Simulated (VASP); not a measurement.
# ZnS2 (P6/mmm) in VASP: single point with PBE

Aim: the single point of ZnS2 with PBE.

Everything below comes from runs of VASP 6.6.1. Logs are shortened: lines on timing, memory, paths and dates and some standing lists are left out, and cuts for length are marked.

### Step 1. The cell of the first run

It takes space group P6/mmm (No. 191, hexagonal). The conventional cell has a = 4.048 Å, b = 4.048 Å, c = 5.081 Å, α = 90.00°, β = 90.00°, γ = 120.00°. Within 3.1 Å of Zn (site symmetry 6/mmm) lie 6 S at 2.34 Å. Within 3.1 Å of S (site symmetry -6m2) lie 3 S at 2.34 Å and 3 Zn at 2.34 Å.

### Step 2. Single point, PBE

File INCAR:

```
ALGO = Normal
EDIFF = 1E-7
ENCUT = 520
GGA = PE
ISIF = 2
ISMEAR = 0
LASPH = T
LCHARG = F
LREAL = F
LWAVE = F
NBANDS = 19
NELM = 60
PREC = Accurate
SIGMA = 0.1
```

File KPOINTS:

```
k-points
0
Gamma
  6 6 4
```

File POSCAR:

```
ZnS2
1.0
    4.0475022900      0.0000000000      0.0000000000
   -2.0237511500      3.5052398100      0.0000000000
    0.0000000000      0.0000000000      5.0812570000
Zn S
1 2
Direct
    0.0000000000      0.0000000000      0.5000000000
    0.3333333300      0.6666666700      0.5000000000
    0.6666666700      0.3333333300      0.5000000000
```

Potentials or basis: VASP PAW PBE potentials, release 64 (Zn, S).

Launch:

```sh
> cat potpaw_PBE.64/Zn/POTCAR potpaw_PBE.64/S/POTCAR > POTCAR
> mpirun -np 1 vasp_std > vasp.out
```

OUTCAR:

```text
EDIFF = 1E-7
   ENCUT = 520
   GGA = PE
   ISIF = 2
   ISMEAR = 0
   LASPH = T
   LREAL = F
   NELM = 60
   PREC = Accurate

 ion  position               nearest neighbor table
   1  0.000  0.000  0.500-   2 2.34   3 2.34   3 2.34   2 2.34   3 2.34   2 2.34
   2  0.333  0.667  0.500-   3 2.34   1 2.34   3 2.34   1 2.34   1 2.34   3 2.34
   3  0.667  0.333  0.500-   2 2.34   1 2.34   2 2.34   1 2.34   1 2.34   2 2.34

  LATTYP: Found a hexagonal cell.
 ALAT       =     4.0475022900
 C/A-ratio  =     1.2554055899

  Lattice vectors:

 A1 = (   4.0475022900,   0.0000000000,   0.0000000000)
 A2 = (  -2.0237511500,   3.5052398100,   0.0000000000)
 A3 = (   0.0000000000,   0.0000000000,   5.0812570000)

Analysis of symmetry for initial positions (statically):
=====================================================================
 Subroutine PRICEL returns:
 Original cell was already a primitive cell.

 Routine SETGRP: Setting up the symmetry group for a
 hexagonal supercell.

 Subroutine GETGRP returns: Found 24 space group operations
 (whereof 24 operations were pure point group operations)
 out of a pool of 24 trial point group operations.

The static configuration has the point symmetry D_6h.

Analysis of symmetry for dynamics (positions and initial velocities):
=====================================================================
 Subroutine PRICEL returns:
 Original cell was already a primitive cell.

 Routine SETGRP: Setting up the symmetry group for a
 hexagonal supercell.

 Subroutine GETGRP returns: Found 24 space group operations
 (whereof 24 operations were pure point group operations)
 out of a pool of 24 trial point group operations.

The dynamic configuration has the point symmetry D_6h.

 Subroutine INISYM returns: Found 24 space group operations
 (whereof 24 operations are pure point group operations),
 and found     1 'primitive' translations

----------------------------------------------------------------------------------------

                                     Primitive cell

  volume of cell :      72.0902

  direct lattice vectors                    reciprocal lattice vectors
     4.047502290  0.000000000  0.000000000     0.247065950  0.142643593  0.000000000
    -2.023751150  3.505239810  0.000000000     0.000000000  0.285287186  0.000000000
     0.000000000  0.000000000  5.081257000     0.000000000  0.000000000  0.196801697

  length of vectors
     4.047502290  4.047502297  5.081257000     0.285287186  0.285287186  0.196801697

  position of ions in fractional coordinates (direct lattice)
     0.000000000  0.000000000  0.500000000
     0.333333330  0.666666670  0.500000000
     0.666666670  0.333333330  0.500000000

  ion indices of the primitive-cell ions
   primitive index   ion index
                 1           1
                 2           2
                 3           3

----------------------------------------------------------------------------------------

 KPOINTS: k-points

Automatic generation of k-mesh.
 Grid dimensions read from file:
 generate k-points for:    6    6    4

 Generating k-lattice:

  Cartesian coordinates                     Fractional coordinates (reciprocal lattice)
     0.041177658  0.023773932  0.000000000     0.166666667  0.000000000  0.000000000
     0.000000000  0.047547864  0.000000000     0.000000000  0.166666667  0.000000000
     0.000000000  0.000000000  0.049200424     0.000000000  0.000000000  0.250000000

  Length of vectors
     0.047547864  0.047547864  0.049200424

  Shift w.r.t. Gamma in fractional coordinates (k-lattice)
     0.000000000  0.000000000  0.000000000

 Subroutine IBZKPT returns following result:
 ===========================================

 Found     21 irreducible k-points:

 Following reciprocal coordinates:
            Coordinates               Weight
  0.000000  0.000000  0.000000      1.000000
  0.166667  0.000000  0.000000      6.000000
  0.333333 -0.000000  0.000000      6.000000
  0.500000 -0.000000  0.000000      3.000000
  0.166667  0.166667  0.000000      6.000000
  0.333333  0.166667  0.000000     12.000000
[... 13 lines left out ...]
  0.333333  0.166667  0.500000     12.000000
  0.333333  0.333333  0.500000      2.000000
   k-points           NKPTS =     21   k-points in BZ     NKDIM =     21   number of bands    NBANDS=     19
   number of dos      NEDOS =    301   number of ions     NIONS =      3
   total plane-waves  NPLWV =  36000
   dimension x,y,z NGX =    30 NGY =   30 NGZ =   40
   dimension x,y,z NGXF=    60 NGYF=   60 NGZF=   80
   ions per type =               1   2
   NGX,Y,Z   is equivalent  to a cutoff of  12.32, 12.32, 13.09 a.u.
   NGXF,Y,Z  is equivalent  to a cutoff of  24.64, 24.64, 26.17 a.u.
 SYSTEM =  unknown system
   PREC   = accura    normal or accurate (medium, high low for compatibility)
   ISTART =      0    job   : 0-new  1-cont  2-samecut
   ICHARG =      2    charge: 1-file 2-atom 10-const
   ISPIN  =      1    spin polarized calculation?
   LNONCOLLINEAR =      F non collinear calculations
   LSORBIT =      F    spin-orbit coupling
   LASPH  =      T    aspherical Exc in radial PAW
   ENCUT  =  520.0 eV  38.22 Ry    6.18 a.u.   7.53  7.53  9.45*2*pi/ulx,y,z
   NELM   =     60;   NELMIN=  2; NELMDL= -5     # of ELM steps
   EDIFF  = 0.1E-06   stopping-criterion for ELM
   LREAL  =      F    real-space projection
   EDIFFG = 0.1E-05   stopping-criterion for IOM
   NSW    =      0    number of steps for IOM
   IBRION =     -1    ionic relax: 0-MD 1-quasi-New 2-CG
   NFREE  =      0    steps in history (QN), initial steepest desc. (CG)
   ISIF   =      2    stress and relaxation
   ISYM   =      2    0-nonsym 1-usesym 2-fastsym
   POTIM  = 0.5000    time-step for ionic-motion
   TEBEG  =    0.0;   TEEND  =   0.0 temperature during run
   PSTRESS=    0.0 pullay stress
   NELECT =      24.0000    total number of electrons
   NUPDOWN=      -1.0000    fix difference up-down
   EMIN   =  10.00;   EMAX   =-10.00  energy-range for DOS
   EFERMI =   0.00;   METHOD = LEGACY
   ISMEAR =     0;   SIGMA  =   0.10  broadening in eV -4-tet -1-fermi 0-gaus
   EFERMI_NEDOS =   21; number of points for ismear=-14 and -15
   IALGO  =     38    algorithm
   IMIX   =      4    mixing-type and parameters
     AMIX     =   0.40;   BMIX     =  1.00
     AMIX_MAG =   1.60;   BMIX_MAG =  1.00
  volume/ion in A,a.u.               =      24.03       162.16
  Fermi-wavevector in a.u.,A,eV,Ry     =   1.134627  2.144135 17.515857  1.287379
  Thomas-Fermi vector in A             =   2.271331
   LORBIT       =      0    0 simple, 1 ext, 2 COOP (PROOUT), +10 PAW based schemes
   GGA     = PE    functional components
   LHFCALC =     F    Hartree Fock is set to
   AEXX    =    0.0000 exact exchange contribution
   IVDW    =     0    specifies the selected vdW correction
   LEPSILON=     F    determine dielectric tensor
   LRPA    =     F    only Hartree local field effects (RPA)
 non-spin polarized calculation
 Gauss-broadening in eV      SIGMA  =   0.10
  energy-cutoff  :      520.00
  volume of cell :       72.09
 maximum number of plane-waves:      1962
   NGX = 15   NGY = 15   NGZ = 19

 number of electron      24.0000023 magnetization

 Free energy of the ion-electron system (eV)
  ---------------------------------------------------
  ext. energy  EPLUGINS =         0.00000000
  ---------------------------------------------------
  free energy    TOTEN  =        -6.97990314 eV

  energy without entropy =       -6.97182791  energy(sigma->0) =       -6.97586553

 E-fermi :   2.4511     XC(G=0):  -8.0314

 val. band max:        2.4508631232   @ k =   0.1667   0.0000   0.2500
 cond. band min:       2.5091503198   @ k =   0.1667   0.0000   0.0000
 fundamental gap:      0.0582871966
 Fermi energy:         2.4511461093

 k-point     1 :       0.0000    0.0000    0.0000
  band No.  band energies     occupation
      1     -14.6658      2.00000
      2      -6.6793      2.00000
      3      -6.5738      2.00000
      4      -6.5738      2.00000
      5      -5.1257      2.00000
      6      -5.1257      2.00000
[... 11 lines left out ...]
     18      10.8267      0.00000
     19      13.8224      0.00000

 k-point     2 :       0.1667    0.0000    0.0000
  band No.  band energies     occupation
      1     -14.3852      2.00000
      2      -8.4774      2.00000
      3      -6.4453      2.00000
      4      -5.1950      2.00000
      5      -5.1313      2.00000
      6      -5.1182      2.00000
[... 11 lines left out ...]
     18      11.5258      0.00000
     19      12.7937      0.00000

 k-point     3 :       0.3333   -0.0000    0.0000
  band No.  band energies     occupation
      1     -13.5943      2.00000
      2     -10.2584      2.00000
      3      -6.0541      2.00000
      4      -5.4665      2.00000
      5      -5.3007      2.00000
      6      -5.1424      2.00000
[... 11 lines left out ...]
     18      10.6492      0.00000
     19      10.7518      0.00000

 k-point     4 :       0.5000   -0.0000    0.0000
  band No.  band energies     occupation
      1     -12.7978      2.00000
      2     -11.3956      2.00000
      3      -5.7777      2.00000
      4      -5.4957      2.00000
      5      -5.3422      2.00000
      6      -5.2253      2.00000
[... 341 lines left out ...]
     18      10.5976      0.00000
     19      10.8725      0.00000

 k-point    20 :       0.3333    0.1667    0.5000
  band No.  band energies     occupation
      1     -12.8962      2.00000
      2     -11.1182      2.00000
      3      -6.6601      2.00000
      4      -5.5309      2.00000
      5      -5.3231      2.00000
      6      -5.1821      2.00000
[... 11 lines left out ...]
     18      10.6534      0.00000
     19      11.4239      0.00000

 k-point    21 :       0.3333    0.3333    0.5000
  band No.  band energies     occupation
      1     -11.9933      2.00000
      2     -11.9933      2.00000
      3      -7.3450      2.00000
      4      -5.3232      2.00000
      5      -5.3232      2.00000
      6      -5.2633      2.00000
[... 11 lines left out ...]
     18      11.9182      0.00000
     19      11.9182      0.00000

------------------------ aborting loop because EDIFF is reached ----------------------------------------

  FORCE on cell =-STRESS in cart. coord.  units (eV):
  Direction    XX          YY          ZZ          XY          YZ          ZX
  --------------------------------------------------------------------------------------
  -------------------------------------------------------------------------------------
  Total       13.5047761     13.5047761     -0.0353073     -0.0000000      0.0000000      0.0000000
  in kB      300.1386821    300.1386829     -0.7846918     -0.0000004      0.0000000      0.0000000
  external PRESSURE =     199.8308911 kB  Pullay stress =       0.0000000 kB

 VOLUME and BASIS-vectors are now :
 -----------------------------------------------------------------------------
  energy-cutoff  :      520.00
  volume of cell :       72.09
      direct lattice vectors                 reciprocal lattice vectors
     4.047502290  0.000000000  0.000000000     0.247065950  0.142643593  0.000000000
    -2.023751150  3.505239810  0.000000000     0.000000000  0.285287186  0.000000000
     0.000000000  0.000000000  5.081257000     0.000000000  0.000000000  0.196801697

 POSITION                                       TOTAL-FORCE (eV/Angst)
 -----------------------------------------------------------------------------------
      0.00000      0.00000      2.54063        -0.000000      0.000000      0.000000
     -0.00000      2.33683      2.54063         0.000000     -0.000000      0.000000
      2.02375      1.16841      2.54063        -0.000000      0.000000      0.000000
 -----------------------------------------------------------------------------------
    total drift:                               -0.000000     -0.000000      0.000000

  FREE ENERGIE OF THE ION-ELECTRON SYSTEM (eV)
  ---------------------------------------------------
  free  energy   TOTEN  =        -6.9799031376 eV

  energy  without entropy=       -6.9718279127  energy(sigma->0) =       -6.97586553
```

It took 16 s on 1 thread of AMD EPYC 9R45 (Zen 5), shared host; peak memory 0.15 GiB.

Results:

| Quantity | Value |
| --- | --- |
| Free energy | -6.9799 eV |
| Pressure | 20.0 GPa |
| Band gap on the k mesh | zero (band 12 reaches 3.77 eV, above the bottom of band 13 at 2.39 eV) |
